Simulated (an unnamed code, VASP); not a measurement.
# Two plane-wave programs on ZrS

```
Zr S
1.0
     0.00000    2.62500    2.62500
     2.62500    0.00000    2.62500
     2.62500    2.62500    0.00000
Zr S
1 1
Cartesian
  0.0000 0.0000 -0.3750
  2.6250 2.6250 2.6250
```

Change from the starting cell: all Zr atoms moved +0.375 Å, as atom 1 towards its neighbour atom 2 (S) at 2.625 Å.

Alike in both runs: task single point; functional r2SCAN; k mesh 16 × 16 × 16; occupations gaussian, width 0.15 eV; no spin polarisation.

```csv
,VASP,unnamed code
version,VASP 6.6.1,unnamed code
potentials or method,"VASP PAW PBE potentials, release 64 (Zr_sv, S)","scalar-relativistic, plane waves, PAW"
plane-wave cutoff (eV),550,500
valence electrons in the cell,18,18
```

VASP gave:

```
gap on the k mesh at the Fermi level (eV)                     : none
pressure (GPa)                                                : 7.1
traceless stress, the component that is largest in VASP (GPa) : 22.08
rms of the force components (eV/Å)                            : 2.157
```

**Question.** What did the unnamed code give for the same quantities?

**Answer.** gap on the k mesh at the Fermi level (eV): none; pressure (GPa): 7.0; traceless stress, the component that is largest in VASP (GPa): 21.98; rms of the force components (eV/Å): 2.149.

VASP's potentials were made for PBE, not for r2SCAN. Atom by atom the forces differ by 0.008 eV/Å (rms over components). A gap of «none» marks a metal or a gap that the smearing closes.

Run times:

- unnamed code: 64 s of wall time on 1 thread of an Intel Xeon at 2.5 GHz (Skylake/Cascade Lake), started by `dft run input.yaml --threads 1 --pin off --max-ram 2560MiB --backend cpu --events-out ev --progress --plain --runs-dir out`.

Each time is that of a single run on a shared host, so it is rough. A time includes anything else that the run computed. The unnamed code was a development build.
